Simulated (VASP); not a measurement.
# Si21H11F3 in VASP: a series of runs

Runs on Si21H11F3. Level: PBE. Tasks: single point.

Program: VASP 6.6.1. These are calculated values, not measurements. Logs are shortened: lines on timing, memory, paths and dates and some standing lists are left out, and cuts for length are marked.

### Step 1. The cell of the first run

The cell holds a slab with vacuum, 35 atoms: a = 7.679 Å, b = 7.679 Å, c = 20.554 Å, α = 90.00°, β = 90.00°, γ = 90.00°.

### Step 2. Single point, PBE

INCAR reads:

```
SYSTEM = Si21H11F3
PREC = Accurate ; ENCUT = 520
EDIFF = 1E-6 ; ISMEAR = -1
SIGMA = 0.05 ; LREAL = Auto
LASPH = .True. ; NELM = 120
ALGO = Normal ; ISIF = 2
LWAVE = .False. ; LCHARG = .True.
GGA = PE ; LELF = .True.
LVHAR = .True. ; NBANDS = 81
GGA_COMPAT = .False. ; NELMDL = -8
```

KPOINTS reads:

```
regular mesh
0
Gamma
  1 1 1
  0 0 0
```

POSCAR reads:

```
Si21H11F3
1.0
    7.6791800000      0.0000000000      0.0000000000
    0.0000000000      7.6791800000      0.0000000000
    0.0000000000      0.0000000000     20.5543620000
H Si F
11 21 3
Direct
    0.4093926695      0.0000000000      0.0486514736
    0.0906086327      0.0000000000      0.0486514736
    0.9093939718      0.0000000000      0.0486514736
    0.5906099349      0.0000000000      0.0486514736
    0.4093926695      0.5000013022      0.0486514736
    0.0906086327      0.5000013022      0.0486514736
    0.9093939718      0.5000013022      0.0486514736
    0.5906099349      0.5000013022      0.0486514736
    0.7502103089      0.0334801372      0.4150311258
    0.2500006511      0.4664300095      0.4156052131
    0.7500149756      0.4668597428      0.4154592587
    0.2500006511      0.0000000000      0.0907593240
    0.7500019533      0.0000000000      0.0907593240
    0.2500006511      0.5000013022      0.0907593240
    0.7500019533      0.5000013022      0.0907593240
    0.2500006511      0.2497141622      0.1557625578
    0.7500019533      0.2474613175      0.1566674753
    0.2500006511      0.7501191533      0.1581124240
    0.7500019533      0.7505879534      0.1580783680
    0.0032685782      0.2519930513      0.2186640480
    0.4967327241      0.2519930513      0.2186640480
   -0.0005078667      0.7490903977      0.2275624026
    0.5004961467      0.7490903977      0.2275575374
    0.0009245779      0.0111470235      0.2912763724
    0.4990637021      0.0111470235      0.2912812375
   -0.0006380890      0.4873437008      0.2906147123
    0.5006393912      0.4873437008      0.2906098472
    0.2499746067      0.0857122766      0.3417133551
    0.7500149756      0.0838110319      0.3456297987
    0.2500006511      0.4165548926      0.3454838443
    0.7500019533      0.4170106704      0.3452892384
    0.7535830649      0.0393140934      0.5845766461
    0.8666420113      0.1902546887      0.6227388620
    0.5661932654      0.0616992960      0.6226804802
    0.8271586289     -0.1344153933      0.6226756150
```

Potentials or basis: VASP PAW PBE potentials, release 64 (H, Si, F).

Launch:

```bash
cat potpaw_PBE.64/H/POTCAR potpaw_PBE.64/Si/POTCAR potpaw_PBE.64/F/POTCAR > POTCAR
mpirun -np 1 vasp_gam > vasp.out
```

OUTCAR:

```text
SYSTEM = Si21H11F3
   PREC = Accurate
   ENCUT = 520
   EDIFF = 1E-6
   ISMEAR = -1
   LREAL = Auto
   LASPH = .True.
   NELM = 120
   ISIF = 2
   GGA = PE
   NELMDL = -8

 ion  position               nearest neighbor table
   1  0.409  0.000  0.049-  12 1.50
   2  0.091  0.000  0.049-  12 1.50
   3  0.909  0.000  0.049-  13 1.50
   4  0.591  0.000  0.049-  13 1.50
   5  0.409  0.500  0.049-  14 1.50
   6  0.091  0.500  0.049-  14 1.50
   7  0.909  0.500  0.049-  15 1.50
   8  0.591  0.500  0.049-  15 1.50
   9  0.750  0.033  0.415-  29 1.48
  10  0.250  0.466  0.416-  30 1.49
  11  0.750  0.467  0.415-  31 1.49
  12  0.250  0.000  0.091-   1 1.50   2 1.50  16 2.34  18 2.37
  13  0.750  0.000  0.091-   4 1.50   3 1.50  17 2.33  19 2.36
  14  0.250  0.500  0.091-   5 1.50   6 1.50  16 2.34  18 2.37
  15  0.750  0.500  0.091-   8 1.50   7 1.50  17 2.37  19 2.37
  16  0.250  0.250  0.156-  20 2.29  21 2.29  12 2.34  14 2.34
  17  0.750  0.247  0.157-  20 2.33  21 2.33  13 2.33  15 2.37
[... 8 lines left out ...]
  26  0.999  0.487  0.291-  31 2.29  30 2.30  20 2.34  22 2.39
  27  0.501  0.487  0.291-  31 2.29  30 2.30  21 2.34  23 2.39
  28  0.250  0.086  0.342-  24 2.25  25 2.25  30 2.54
  29  0.750  0.084  0.346-   9 1.48  24 2.30  25 2.30  31 2.56
  30  0.250  0.417  0.345-  10 1.49  26 2.30  27 2.30  28 2.54
  31  0.750  0.417  0.345-  11 1.49  26 2.29  27 2.29  29 2.56
  32  0.754  0.039  0.585-  35 1.65  33 1.65  34 1.65
  33  0.867  0.190  0.623-  32 1.65
  34  0.566  0.062  0.623-  32 1.65
  35  0.827  0.866  0.623-  32 1.65

  LATTYP: Found a simple tetragonal cell.
 ALAT       =     7.6791800000
 C/A-ratio  =     2.6766350053

  Lattice vectors:

 A1 = (   7.6791800000,   0.0000000000,   0.0000000000)
 A2 = (   0.0000000000,   7.6791800000,   0.0000000000)
 A3 = (   0.0000000000,   0.0000000000,  20.5543620000)

Analysis of symmetry for initial positions (statically):
=====================================================================
 Subroutine PRICEL returns:
 Original cell was already a primitive cell.

 Routine SETGRP: Setting up the symmetry group for a
 simple tetragonal supercell.

 Subroutine GETGRP returns: Found  1 space group operations
 (whereof  1 operations were pure point group operations)
 out of a pool of 16 trial point group operations.

The static configuration has the point symmetry C_1 .

Analysis of symmetry for dynamics (positions and initial velocities):
=====================================================================
 Subroutine PRICEL returns:
 Original cell was already a primitive cell.

 Routine SETGRP: Setting up the symmetry group for a
 simple tetragonal supercell.

 Subroutine GETGRP returns: Found  1 space group operations
 (whereof  1 operations were pure point group operations)
 out of a pool of 16 trial point group operations.

The dynamic configuration has the point symmetry C_1 .

 Subroutine INISYM returns: Found  1 space group operations
 (whereof  1 operations are pure point group operations),
 and found     1 'primitive' translations

----------------------------------------------------------------------------------------

                                     Primitive cell

  volume of cell :    1212.0867

  direct lattice vectors                    reciprocal lattice vectors
     7.679180000  0.000000000  0.000000000     0.130222237  0.000000000  0.000000000
     0.000000000  7.679180000  0.000000000     0.000000000  0.130222237  0.000000000
     0.000000000  0.000000000 20.554362000     0.000000000  0.000000000  0.048651474

  length of vectors
     7.679180000  7.679180000 20.554362000     0.130222237  0.130222237  0.048651474

  position of ions in fractional coordinates (direct lattice)
     0.409392670  0.000000000  0.048651474
     0.090608633  0.000000000  0.048651474
     0.909393972  0.000000000  0.048651474
     0.590609935  0.000000000  0.048651474
     0.409392670  0.500001302  0.048651474
     0.090608633  0.500001302  0.048651474
[... 27 lines left out ...]
     0.566193265  0.061699296  0.622680480
     0.827158629  0.865584607  0.622675615

  ion indices of the primitive-cell ions
   primitive index   ion index
                 1           1
                 2           2
                 3           3
                 4           4
                 5           5
                 6           6
[... 27 lines left out ...]
                34          34
                35          35

----------------------------------------------------------------------------------------

 KPOINTS: regular mesh

Automatic generation of k-mesh.
 Grid dimensions read from file:
 generate k-points for:    1    1    1

 Generating k-lattice:

  Cartesian coordinates                     Fractional coordinates (reciprocal lattice)
     0.130222237  0.000000000  0.000000000     1.000000000  0.000000000  0.000000000
     0.000000000  0.130222237  0.000000000     0.000000000  1.000000000  0.000000000
     0.000000000  0.000000000  0.048651474     0.000000000  0.000000000  1.000000000

  Length of vectors
     0.130222237  0.130222237  0.048651474

  Shift w.r.t. Gamma in fractional coordinates (k-lattice)
     0.000000000  0.000000000  0.000000000

 Subroutine IBZKPT returns following result:
 ===========================================

 Found      1 irreducible k-points:

 Following reciprocal coordinates:
            Coordinates               Weight
  0.000000  0.000000  0.000000      1.000000
   k-points           NKPTS =      1   k-points in BZ     NKDIM =      1   number of bands    NBANDS=     81
   number of dos      NEDOS =    301   number of ions     NIONS =     35
   total plane-waves  NPLWV = 576000
   dimension x,y,z NGX =    60 NGY =   60 NGZ =  160
   dimension x,y,z NGXF=   120 NGYF=  120 NGZF=  320
   ions per type =              11  21   3
   NGX,Y,Z   is equivalent  to a cutoff of  12.99, 12.99, 12.94 a.u.
   NGXF,Y,Z  is equivalent  to a cutoff of  25.98, 25.98, 25.88 a.u.
 SYSTEM =  Si21H11F3
   PREC   = accura    normal or accurate (medium, high low for compatibility)
   ISTART =      0    job   : 0-new  1-cont  2-samecut
   ICHARG =      2    charge: 1-file 2-atom 10-const
   ISPIN  =      1    spin polarized calculation?
   LNONCOLLINEAR =      F non collinear calculations
   LSORBIT =      F    spin-orbit coupling
   LASPH  =      T    aspherical Exc in radial PAW
   ENCUT  =  520.0 eV  38.22 Ry    6.18 a.u.  14.28 14.28 38.22*2*pi/ulx,y,z
   NELM   =    120;   NELMIN=  2; NELMDL= -8     # of ELM steps
   EDIFF  = 0.1E-05   stopping-criterion for ELM
   LREAL  =      T    real-space projection
   EDIFFG = 0.1E-04   stopping-criterion for IOM
   NSW    =      0    number of steps for IOM
   IBRION =     -1    ionic relax: 0-MD 1-quasi-New 2-CG
   NFREE  =      0    steps in history (QN), initial steepest desc. (CG)
   ISIF   =      2    stress and relaxation
   ISYM   =      2    0-nonsym 1-usesym 2-fastsym
   POTIM  = 0.5000    time-step for ionic-motion
   TEBEG  =    0.0;   TEEND  =   0.0 temperature during run
   PSTRESS=    0.0 pullay stress
   NELECT =     116.0000    total number of electrons
   NUPDOWN=      -1.0000    fix difference up-down
   EMIN   =  10.00;   EMAX   =-10.00  energy-range for DOS
   EFERMI =   0.00;   METHOD = LEGACY
   ISMEAR =    -1;   SIGMA  =   0.05  broadening in eV -4-tet -1-fermi 0-gaus
   EFERMI_NEDOS =   21; number of points for ismear=-14 and -15
   IALGO  =     38    algorithm
   IMIX   =      4    mixing-type and parameters
     AMIX     =   0.40;   BMIX     =  1.00
     AMIX_MAG =   1.60;   BMIX_MAG =  1.00
  volume/ion in A,a.u.               =      34.63       233.70
  Fermi-wavevector in a.u.,A,eV,Ry     =   0.748829  1.415083  7.629407  0.560746
  Thomas-Fermi vector in A             =   1.845208
   LORBIT       =      0    0 simple, 1 ext, 2 COOP (PROOUT), +10 PAW based schemes
   GGA     = PE    functional components
   LHFCALC =     F    Hartree Fock is set to
   AEXX    =    0.0000 exact exchange contribution
   IVDW    =     0    specifies the selected vdW correction
   LEPSILON=     F    determine dielectric tensor
   LRPA    =     F    only Hartree local field effects (RPA)
 non-spin polarized calculation
  energy-cutoff  :      520.00
  volume of cell :     1212.09
 maximum number of plane-waves:     16311
 NGX is ok and might be reduce to    60
   NGX = 29   NGY = 29   NGZ = 77

 number of electron     116.0000015 magnetization

 Free energy of the ion-electron system (eV)
  ---------------------------------------------------
  ext. energy  EPLUGINS =         0.00000000
  ---------------------------------------------------
  free energy    TOTEN  =      -154.28218080 eV

  energy without entropy =     -154.20288553  energy(sigma->0) =     -154.24253317

 E-fermi :  -1.5000     XC(G=0):  -4.7503

 val. band max:       -1.5927486277   @ k =   0.0000   0.0000   0.0000
 cond. band min:      -1.4072683722   @ k =   0.0000   0.0000   0.0000
 fundamental gap:      0.1854802555
 Fermi energy:        -1.5000042607

 k-point     1 :       0.0000    0.0000    0.0000
  band No.  band energies     occupation
      1     -25.2469      2.00000
      2     -24.4959      2.00000
      3     -24.4931      2.00000
      4     -13.0035      2.00000
      5     -11.8442      2.00000
      6     -11.1672      2.00000
[... 62 lines left out ...]
     69       1.2340      0.00000
     70       1.3793      0.00000
 [bands above 70 left out]

------------------------ aborting loop because EDIFF is reached ----------------------------------------

  FORCE on cell =-STRESS in cart. coord.  units (eV):
  Direction    XX          YY          ZZ          XY          YZ          ZX
  --------------------------------------------------------------------------------------
  -------------------------------------------------------------------------------------
  Total       38.9544214      6.2159204     -7.0414485     -0.0218118      1.2207660     -0.0035516
  in kB       51.4912748      8.2164143     -9.3076253     -0.0288316      1.6136499     -0.0046946
  external PRESSURE =      16.8000213 kB  Pullay stress =       0.0000000 kB

 VOLUME and BASIS-vectors are now :
 -----------------------------------------------------------------------------
  energy-cutoff  :      520.00
  volume of cell :     1212.09
      direct lattice vectors                 reciprocal lattice vectors
     7.679180000  0.000000000  0.000000000     0.130222237  0.000000000  0.000000000
     0.000000000  7.679180000  0.000000000     0.000000000  0.130222237  0.000000000
     0.000000000  0.000000000 20.554362000     0.000000000  0.000000000  0.048651474

 POSITION                                       TOTAL-FORCE (eV/Angst)
 -----------------------------------------------------------------------------------
      3.14380      0.00000      1.00000        -0.945263     -0.034586      0.142014
      0.69580      0.00000      1.00000         0.945265     -0.034573      0.141994
      6.98340      0.00000      1.00000        -0.943859     -0.024461      0.142819
      4.53540      0.00000      1.00000         0.943804     -0.024483      0.142844
      3.14380      3.83960      1.00000        -0.984565      0.033968      0.140262
      0.69580      3.83960      1.00000         0.984650      0.033899      0.140373
[... 27 lines left out ...]
      4.34790      0.47380     12.79880         0.089091     -0.006914     -0.817799
      6.35190      6.64698     12.79870        -0.032956      0.092604     -0.821719
 -----------------------------------------------------------------------------------
    total drift:                                0.000488     -0.000719      0.026189

  FREE ENERGIE OF THE ION-ELECTRON SYSTEM (eV)
  ---------------------------------------------------
  free  energy   TOTEN  =      -154.2821808043 eV

  energy  without entropy=     -154.2028855296  energy(sigma->0) =     -154.24253317
```

It took 16 min on 1 thread of Intel Xeon 8259CL, shared host; peak memory 0.99 GiB.

What came out:

```
Free energy   : -154.2822 eV
Largest force : 2.305 eV/Å
```

Forces in eV/Å, atoms in the order of the input:
```
H   -0.945 -0.035  0.142
H    0.945 -0.035  0.142
H   -0.944 -0.024  0.143
H    0.944 -0.024  0.143
H   -0.985  0.034  0.140
H    0.985  0.034  0.140
H   -0.961 -0.011  0.177
H    0.961 -0.011  0.177
H    0.000 -0.192  0.515
H    0.000  0.054  0.126
H    0.000  0.084  0.129
Si   0.000 -0.118 -0.020
Si   0.000 -0.146 -0.029
Si   0.000  0.093  0.013
Si   0.000  0.078  0.136
Si   0.000  0.030 -0.463
Si   0.000  0.053 -0.286
Si  -0.001 -0.021  0.361
Si   0.000 -0.037  0.331
Si  -0.116 -0.066  0.127
Si   0.116 -0.066  0.127
Si   0.057 -0.013  0.028
Si  -0.056 -0.013  0.028
Si  -0.210 -0.798 -0.857
Si   0.209 -0.798 -0.854
Si   0.055  0.731 -0.762
Si  -0.055  0.730 -0.761
Si   0.001  1.187  0.178
Si  -0.001  1.131  0.058
Si   0.000 -0.844  0.399
Si   0.000 -0.992  0.426
Si   0.008  0.005  2.305
F   -0.063 -0.086 -0.821
F    0.089 -0.007 -0.818
F   -0.033  0.093 -0.822
```

Caveat: the k points lie up to 0.82 Å⁻¹ apart, too coarse for converged energies, forces and pressures; there is no dipole correction, which matters where the two faces differ.

### Step 3. Single point, PBE

INCAR reads:

```
PREC = Accurate
ENCUT = 520
EDIFF = 1E-6
ISMEAR = -1
SIGMA = 0.05
LREAL = Auto
LASPH = T
NELM = 120
ALGO = Normal
ISIF = 2
LWAVE = F
LCHARG = F
GGA = PE
NBANDS = 81
GGA_COMPAT = F
NELMDL = -8
```

KPOINTS reads:

```
regular mesh
0
Gamma
  1 1 1
```

POSCAR reads:

```
Si21H11F3
1.0
    7.6791800000      0.0000000000      0.0000000000
    0.0000000000      7.6791800000      0.0000000000
    0.0000000000      0.0000000000     20.5543620000
H Si F
11 21 3
Direct
    0.4093926695      0.0000000000      0.0486514736
    0.0906086327      0.0000000000      0.0486514736
    0.9093939718      0.0000000000      0.0486514736
    0.5906099349      0.0000000000      0.0486514736
    0.4093926695      0.5000013022      0.0486514736
    0.0906086327      0.5000013022      0.0486514736
    0.9093939718      0.5000013022      0.0486514736
    0.5906099349      0.5000013022      0.0486514736
    0.7502493756      0.0334671150      0.4163447155
    0.2499876289      0.4554913415      0.4180572474
    0.7500149756      0.4717040101      0.4164809397
    0.2500006511      0.0000000000      0.0907593240
    0.7500019533      0.0000000000      0.0907593240
    0.2500006511      0.5000013022      0.0907593240
    0.7500019533      0.5000013022      0.0907593240
    0.2500006511      0.2500397178      0.1495984161
    0.7500019533      0.2487244732      0.1526391332
    0.2500006511      0.7498587089      0.1639457357
    0.7500019533      0.7499368422      0.1634251649
    0.0030732448      0.2507559401      0.2143146063
    0.4969280574      0.2507298956      0.2143194715
    0.0000390667      0.7473714641      0.2307150181
    0.4999492133      0.7473844864      0.2307198832
   -0.0044015116      0.0057037340      0.2849614111
    0.5043637472      0.0056907118      0.2850003323
   -0.0002995111      0.4901695233      0.2851414216
    0.5003008134      0.4901565011      0.2851414216
    0.2499615844      0.1115483684      0.3316327697
    0.7500149756      0.0991512115      0.3468022992
    0.2500006511      0.4075825804      0.3446810949
    0.7500019533      0.4040275134      0.3451335536
    0.7536611982      0.0394443157      0.5780573486
    0.8708872562      0.1959714449      0.6118312016
    0.5590440646      0.0627020072      0.6116074048
    0.8299974737     -0.1409785941      0.6116025396
```

Potentials or basis: VASP PAW PBE potentials, release 64 (H, Si, F).

Launch:

```bash
cat potpaw_PBE.64/H/POTCAR potpaw_PBE.64/Si/POTCAR potpaw_PBE.64/F/POTCAR > POTCAR
mpirun -np 1 vasp_gam > vasp.out
```

It took 16 min on 1 thread of Intel Xeon 8259CL, shared host; peak memory 0.99 GiB.

It converged, with:

```yaml
Free_energy: -154.4562 eV
Largest_force: 1.386 eV/Å
```

Forces in eV/Å, atoms in the order of the input:
```
H   -0.928 -0.161  0.128
H    0.928 -0.161  0.128
H   -0.931 -0.128  0.134
H    0.931 -0.128  0.134
H   -0.946  0.160  0.128
H    0.946  0.160  0.128
H   -0.948  0.117  0.142
H    0.948  0.117  0.142
H    0.000  0.028 -0.051
H    0.000 -0.164 -0.762
H    0.000 -0.272 -0.748
Si   0.000 -0.689 -0.098
Si   0.000 -0.510  0.069
Si   0.000  0.680 -0.091
Si  -0.001  0.410  0.160
Si   0.001 -0.043  0.620
Si   0.000  0.119  0.104
Si   0.000  0.034 -0.650
Si  -0.001 -0.006 -0.620
Si  -0.004 -0.060 -0.082
Si   0.005 -0.060 -0.081
Si  -0.078  0.031 -0.765
Si   0.079  0.030 -0.764
Si   0.091  0.904  0.687
Si  -0.090  0.904  0.685
Si  -0.091 -0.731  0.745
Si   0.091 -0.730  0.743
Si   0.000 -1.101 -0.510
Si   0.001 -0.828 -0.259
Si   0.000  1.053  0.405
Si   0.000  1.018  0.364
Si  -0.003  0.002  1.386
F   -0.418 -0.555 -0.514
F    0.691 -0.084 -0.518
F   -0.273  0.644 -0.518
```

Levels at points of the mesh, in eV from the Fermi level:
```csv
k point,band 56,band 57,band 58,band 59,band 60,band 61
"(0.00, 0.00, 0.00)",-0.86,-0.69,-0.09,0.09,0.85,1.18
```

Caveat: the k points lie up to 0.82 Å⁻¹ apart, too coarse for converged energies, forces and pressures; there is no dipole correction, which matters where the two faces differ.

(Continued in part 2 of 2.)
